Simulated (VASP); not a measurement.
Crystal: AlCo (WC type).

```
Co Al
1.0
     3.18757    0.00000    0.00000
    -1.59378    2.76051    0.00000
     0.00000    0.00000    3.12382
Co Al
1 1
Direct
  0.00000 0.00000 0.00000
  0.33333 0.66667 0.50000
```

```yaml
Program: VASP 6.6.1
Task: relaxation of cell and atoms
Functional: PBE
Potentials_or_basis: VASP PAW PBE potentials, release 64 (Co, Al)
Cutoff: 600 eV
k_mesh: 15 × 15 × 14
Occupations: fermi-dirac, width 0.1 eV
Spin: no spin polarisation
```

At the start: pressure -5.0 GPa; volume 13.74 Å³/atom.

Task: How do energy, volume and symmetry change on relaxing?

Result: Over 22 steps the energy falls by 222.6 meV/atom and the volume is 12.22 Å³/atom (-11.1 %); space group P-6m2 (No. 187, to 0.1 Å) before and after.

Step by step:
| step | energy change (eV) | largest force (eV/Å) | pressure (GPa) | volume (Å³) |
| --- | --- | --- | --- | --- |
| 1 | 0.0000 | 0.0000 | -5.01 | 27.49 |
| 2 | -0.0413 | 0.0000 | 2.42 | 25.81 |
| 3 | -0.0418 | 0.0000 | 3.37 | 25.63 |
| 4 | -0.0780 | 0.0000 | 4.47 | 25.27 |
| 5 | -0.1967 | 0.0000 | 8.92 | 24.13 |
| 6 | -0.2287 | 0.0000 | 26.61 | 21.58 |
| 7 | -0.2819 | 0.0000 | 17.43 | 22.65 |
| 8 | -0.2775 | 0.0000 | 20.43 | 22.25 |
| 9 | -0.2954 | 0.0000 | 19.88 | 22.26 |
| 10 | -0.3281 | 0.0000 | 18.58 | 22.26 |
| 11 | -0.2809 | 0.0000 | 17.84 | 22.18 |
| 12 | -0.3312 | 0.0000 | 18.15 | 22.25 |
| 13 | -0.3540 | 0.0000 | 15.95 | 22.46 |
| 14 | -0.4061 | 0.0000 | 9.98 | 23.11 |
| 15 | -0.4448 | 0.0000 | 0.12 | 24.45 |
| 16 | -0.4448 | 0.0000 | 0.40 | 24.40 |
| 17 | -0.4449 | 0.0000 | 0.36 | 24.40 |
| 18 | -0.4451 | 0.0000 | 0.29 | 24.41 |
| 19 | -0.4451 | 0.0000 | 0.15 | 24.41 |
| 20 | -0.4451 | 0.0000 | 0.20 | 24.41 |
| 21 | -0.4452 | 0.0000 | 0.08 | 24.43 |
| 22 | -0.4452 | 0.0000 | 0.00 | 24.44 |

Final structure:
```
CELL_PARAMETERS angstrom
2.73251 0.00000 0.00000
-1.36625 2.36642 0.00000
0.00000 0.00000 3.78016
ATOMIC_POSITIONS crystal
Co 0.00000 0.00000 0.00000
Al 0.33333 0.66667 0.50000
```

Caveat: a cell axis changed by over 15 % at a fixed basis, so the end point is rough; the run has no spin polarisation.

Cost: the PBE cell relaxation behind this (2 atoms in its input) took 15 min of wall time on one MPI rank of Intel Xeon Platinum 8259CL (Skylake/Cascade Lake). The command was `mpirun -np 1 vasp_std > vasp.out`. The host was shared with other jobs.
